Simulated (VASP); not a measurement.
Set up this calculation in VASP 6.6.1, as the native input.

* Task: single point
* Functional: PBE
* Potentials or basis: VASP PAW PBE potentials, release 64 (In_d, O)
* Cutoff: 520 eV
* k mesh: 4 × 2 × 1
* Occupations: gaussian, width 0.1 eV
* Spin: no spin polarisation
* Dipole correction: no
* Further INCAR settings: ALGO = Normal; EDIFF = 1e-06; NBANDS = 48

The structure of InO lies in POSCAR:

```
InO
1.0
    1.7247875905     -2.9874197391      0.0000000000
   -5.1743627716     -2.9874197391      0.0000000000
    0.0000000000      0.0000000000    -15.8668820442
In O
4 4
Direct
    1.0000000000      0.6666666667      0.4099595614
    0.5000000000      0.1666666667      0.4099595614
    1.0000000000      0.6666666667      0.5900404386
    0.5000000000      0.1666666667      0.5900404386
    0.5000000000      0.5000000000      0.3602948864
    0.0000000000      0.0000000000      0.3602948864
    0.5000000000      0.5000000000      0.6397051136
    0.0000000000      0.0000000000      0.6397051136
```

The input as run:

INCAR

```
SYSTEM = InO
ALGO = Normal
EDIFF = 1E-6
ENCUT = 520
GGA = PE
ISIF = 2
ISMEAR = 0
LASPH = .True.
LCHARG = .False.
LREAL = .False.
LWAVE = .False.
NBANDS = 48
NELM = 60
PREC = Accurate
SIGMA = 0.1
```

KPOINTS

```
k-points
0
Gamma
  4 2 1
  0 0 0
```

Potentials or basis: VASP PAW PBE potentials, release 64 (In_d, O).

Command:

```sh
$ cat potpaw_PBE.64/In_d/POTCAR potpaw_PBE.64/O/POTCAR > POTCAR
$ mpirun -np 1 vasp_std > vasp.out
```

Results of the run:

| Property | Result |
| --- | --- |
| Largest force | 0.060 eV/Å |
| Band gap on the k mesh | 0.38 eV |

Caveat: the k points lie up to 0.53 Å⁻¹ apart; there is no dipole correction, which matters where the two faces differ; spin-orbit coupling is left out, which moves the levels of the heavy elements.

Wall time 99 s on 1 thread of AMD EPYC 9R45 96-Core Processor (Zen 5), on a shared host, peak memory 0.39 GiB.
